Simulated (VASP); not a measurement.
Runs of VASP 6.6.1 on W. The structure is that of space group R-3m (No. 166), or close to it. The cells are those of the table. 

```csv
cell,further INCAR settings,gap on the mesh (eV),pressure (GPa)
"a = 3.561 Å, angles 117.6°, 1 atom",ALGO = Fast; EDIFF = 1e-07; NBANDS = 13,none,261.4
"a = 2.967 Å, angles 112.6°, 1 atom",ALGO = Fast; EDIFF = 1e-06; NBANDS = 13,none,-9.2
"a = 3.167 Å, angles 114.8°, 1 atom",ALGO = Fast; EDIFF = 1e-06; NBANDS = 13,none,22.2
"a = 2.630 Å, angles 86.0°, 1 atom",ALGO = Fast; EDIFF = 1e-06; NBANDS = 13,none,2.7
"a = 3.313 Å, angles 116.4°, 1 atom",ALGO = Fast; EDIFF = 1e-06; NBANDS = 13,none,125.4
"a = 2.672 Å, angles 100.1°, 1 atom",ALGO = Fast; EDIFF = 1e-06; NBANDS = 13,none,(b)
"a = 2.598 Å, angles 93.6°, 1 atom",ALGO = Fast; EDIFF = 1e-07; NBANDS = 13,none,(a)
"a = 3.003 Å, angles 112.6°, 1 atom",ALGO = Fast; EDIFF = 1e-06; NBANDS = 13,none,-17.1
```

Alike in all rows: task single point; level PBE; potentials or basis VASP PAW PBE potentials, release 64 (W_sv); no spin polarisation; k mesh 22 × 22 × 22; cutoff (eV) 520; smearing gaussian 0.15 eV.

Task: Estimate the missing entries.

Result: (a) 11.9; (b) -7.4.

Caveats: spin-orbit coupling is left out, which moves the levels of the heavy elements; the cell stands under pressure (at least some runs); the cell stands under tension (at least some runs); atoms lie so close that the PAW spheres overlap strongly, which falsifies energies and pressures (at least some runs).

A k mesh can miss the band edges, and the runs leave out spin-orbit coupling on W.

A gap of «none» marks levels without a gap at the run's occupations.

Timing: 8 timed runs behind this (PBE single point) took 64 s to 3.1 min of wall time each (median 70 s), on one MPI rank of Intel Xeon 6975P-C (Granite Rapids). Launch command: `mpirun -np 1 vasp_std > vasp.out`. The hosts were shared with other jobs.
